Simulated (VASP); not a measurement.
BN, 2 atoms in the cell. The structure is cubic, space group F-43m (No. 216). The conventional cell has a = 3.544 Å, b = 3.544 Å, c = 3.544 Å, α = 90.00°, β = 90.00°, γ = 90.00°. Within 2.0 Å of B (site symmetry -43m) lie 4 N at 1.53 Å. Within 2.0 Å of N (site symmetry -43m) lie 4 B at 1.53 Å.  This cell differs from its parent crystal: strained cell.

```yaml
Program: VASP 6.6.1
Task: single point
Functional: LDA
Potentials_or_basis: VASP PAW LDA potentials, release 64 (B, N)
Cutoff: 600 eV
k_mesh: 10 × 10 × 10
Occupations: gaussian, width 0.02 eV
Spin: no spin polarisation
Dipole_correction: no
Further_INCAR_settings: ALGO = Normal; EDIFF = 1e-06; NBANDS = 11
```

Potentials or basis: VASP PAW LDA potentials, release 64 (B, N).

Run with:

```bash
$ cat potpaw_LDA.64/B/POTCAR potpaw_LDA.64/N/POTCAR > POTCAR
$ mpirun -np 1 vasp_std > vasp.out
```

Hardware: 1 thread of Intel Xeon 8259CL, with other jobs on the host.

Q: Estimate the wall time of this run.

A: Wall time 3.2 s on 1 thread of Intel Xeon 8259CL, with other jobs on the host, peak memory 0.12 GiB. Counts: scf iterations 11, k points 47.
